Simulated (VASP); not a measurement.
Wanted: the native input for a VASP 6.6.1 run.

| Property | Result |
| --- | --- |
| Task | single point |
| Functional | PBE |
| Potentials or basis | VASP PAW PBE potentials, release 64 (O, H) |
| Cutoff | 600 eV |
| k mesh | 8 × 8 × 8 |
| Occupations | fermi-dirac, width 0.1 eV |
| Spin | no spin polarisation |
| Dipole correction | no |
| Further INCAR settings | ALGO = Normal; EDIFF = 1e-06; NBANDS = 10 |

The structure of HO lies in POSCAR:

```
HO
1.0
    0.0000000000      1.9030770000      1.9030770000
    1.9030770000      0.0000000000      1.9030770000
    1.9030770000      1.9030770000      0.0000000000
O H
1 1
Direct
    0.5000000000      0.5000000000      0.5000000000
    0.0000000000      0.0000000000      0.0000000000
```

These files were run (other wordings do the same):

INCAR

```
SYSTEM = HO
PREC = Accurate
ENCUT = 600
EDIFF = 1E-6
ISMEAR = -1
SIGMA = 0.1
LREAL = .False.
LASPH = .True.
NELM = 120
ALGO = Normal
ISIF = 2
LWAVE = .False.
LCHARG = .False.
GGA = PE
NBANDS = 10
GGA_COMPAT = .False.
```

KPOINTS

```
Automatic mesh
0
Gamma
  8 8 8
  0 0 0
```

Potentials or basis: VASP PAW PBE potentials, release 64 (O, H).

Run with:

```sh
$ cat potpaw_PBE.64/O/POTCAR potpaw_PBE.64/H/POTCAR > POTCAR
$ mpirun -np 1 vasp_std > vasp.out
```

Results of the run:

```
Pressure               : -26.7 GPa
Band gap on the k mesh : zero (an odd number of electrons rules out a gap without spin polarisation)
```

Caveat: the cell stands under tension; an odd number of electrons without spin polarisation forces a metal; a magnetic or distorted state may lie lower.

Run time: 12 s on 1 thread of AMD EPYC 7R13, on a shared host, peak memory 0.1 GiB.
